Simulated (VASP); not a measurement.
Input of a VASP 6.6.1 run:

File INCAR:

```
PREC     = Accurate       # precision mode
ENCUT    = 600            # plane-wave cutoff, eV
EDIFF    = 1E-6           # SCF threshold, eV
ISMEAR   = 0              # smearing method
SIGMA    = 0.05           # smearing width, eV
LREAL    = False          # projectors in reciprocal space
LASPH    = True           # aspherical terms in the spheres
NELM     = 120            # most SCF steps
ALGO     = Normal         # electronic algorithm
ISIF     = 2              # what is computed and relaxed
LWAVE    = False          # write WAVECAR
LCHARG   = False          # write CHGCAR
GGA      = CA             # functional
NBANDS   = 16             # bands
GGA_COMPAT= False
```

KPOINTS

```
Automatic mesh
0
Gamma
  10 10 8
```

Contents of POSCAR:

```
WC
1.0
    2.8530810945      0.0000000000      0.0000000000
   -1.4265405473      2.4708407069      0.0000000000
    0.0000000000      0.0000000000      2.7859665657
W C
1 1
Direct
    0.0000000000      0.0000000000      0.0000000000
    0.6666666667      0.3333333333      0.5000000000
```

Potentials or basis: VASP PAW LDA potentials, release 64 (W_sv, C).

Command:

```sh
$ cat potpaw_LDA.64/W_sv/POTCAR potpaw_LDA.64/C/POTCAR > POTCAR
$ mpirun -np 1 vasp_std > vasp.out
```

**Question.** Estimate the pressure.

**Answer.** 16.8 GPa.

**Question.** Estimate the band gap on the k mesh.

**Answer.** Zero (bands 9 and 10 overlap by 1.31 eV).

Stress tensor (GPa, compression positive):
```
16.64  0.00  0.00
 0.00 16.64  0.00
 0.00  0.00 17.11
```

Caveat: the cell stands under pressure; spin-orbit coupling is left out, which moves the levels of the heavy elements.

Time and hardware: the LDA single point behind this (2 atoms in its input) needed 21 s (wall time) on one MPI rank of Intel Xeon (Emerald Rapids). The host was shared with other jobs, which can slow a run.
